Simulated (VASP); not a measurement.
Wanted: the native input for a VASP 6.6.1 run.

```yaml
Task: single point
Functional: PBE
Potentials_or_basis: VASP PAW PBE potentials, release 64 (Nb_sv, Ag, Te, Br)
Cutoff: 500 eV
k_mesh: 2 × 2 × 3
Occupations: gaussian, width 0.15 eV
Spin: no spin polarisation
Dipole_correction: no
Further_INCAR_settings: ALGO = Normal; EDIFF = 1e-06; NBANDS = 38
```

The structure of NbAgTe2Br3 lies in POSCAR:

```
NbAgTe2Br3
1.0
    9.6012370920      0.0000000000      0.0000000000
   -4.8006185460      8.3149152294      0.0000000000
    0.0000000000      0.0000000000      4.9747534081
Nb Ag Te Br
1 1 2 3
Direct
    0.0000000000      0.0000000000      0.5000000000
    0.0000000000      0.0000000000      0.0000000000
    0.3333333333      0.6666666667      0.5000000000
    0.6666666667      0.3333333333      0.5000000000
    0.5000000000      0.0000000000      0.5000000000
    0.0000000000      0.5000000000      0.5000000000
    0.5000000000      0.5000000000      0.5000000000
```

The cell was generated, and may not be a known phase.

These files were run (other wordings do the same):

INCAR

```
SYSTEM = NbAgTe2Br3
  PREC = Accurate
  ENCUT = 500
  EDIFF = 1E-6
  ISMEAR = 0
  SIGMA = 0.15
  LREAL = .False.
  LASPH = .True.
  NELM = 120
  ALGO = Normal
  ISIF = 2
  LWAVE = .False.
  LCHARG = .False.
  GGA = PE
  NBANDS = 38
  GGA_COMPAT = .False.
```

KPOINTS

```
regular mesh
0
Gamma
  2 2 3
  0 0 0
```

Potentials or basis: VASP PAW PBE potentials, release 64 (Nb_sv, Ag, Te, Br).

Run with:

```console
$ cat potpaw_PBE.64/Nb_sv/POTCAR potpaw_PBE.64/Ag/POTCAR potpaw_PBE.64/Te/POTCAR potpaw_PBE.64/Br/POTCAR > POTCAR
$ mpirun -np 1 vasp_std > vasp.out
```

Results of the run:

- Pressure: 0.2 GPa
- Band gap on the k mesh: zero (an odd number of electrons rules out a gap without spin polarisation)

Caveat: the k points lie up to 0.42 Å⁻¹ apart, too coarse for converged energies and pressures of a metal; spin-orbit coupling is left out, which moves the levels of the heavy elements; an odd number of electrons without spin polarisation forces a metal; a magnetic or distorted state may lie lower.

Wall time 2.1 min on 1 thread of Intel Xeon 8481C, on a shared host, peak memory 0.44 GiB.
